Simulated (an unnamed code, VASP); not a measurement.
Two plane-wave programs on KI

```
K I
1.0
    -0.25412    3.46845    3.46845
     3.46845   -0.25412    3.46845
     3.46845    3.46845   -0.25412
K I
1 1
Direct
  0.00000 0.00000 0.00000
  0.50000 0.50000 0.50000
```

Change from the starting cell: epitaxial_111 strain +5.0%.

Alike in both runs: task single point; functional HSE06; k mesh 4 × 4 × 4; no spin polarisation.

|  | VASP | unnamed code |
| --- | --- | --- |
| version | VASP 6.6.1 | unnamed code |
| potentials or method | VASP PAW PBE potentials, release 64 (K_sv, I) | plane waves, PAW |
| plane-wave cutoff (eV) | 520 | 420 |
| occupations | gaussian, width 0.01 eV | fixed |
| valence electrons in the cell | 16 | 26 |

```tsv
	VASP	unnamed code	unnamed code less VASP
gap on the k mesh at the Fermi level (eV)	4.63	4.64	+0.009
pressure (GPa)	-0.2	-0.2	0.00
traceless stress, the component that is largest in VASP (GPa)	0.23	0.23	+0.001
```

VASP's potentials hold 16 valence electrons a cell and the unnamed code's 26, so a difference there can come from the potentials and not from the codes. The unnamed code's warnings: stress exchange threshold loose, stress scf threshold loose.

Neither program's run includes spin-orbit coupling.
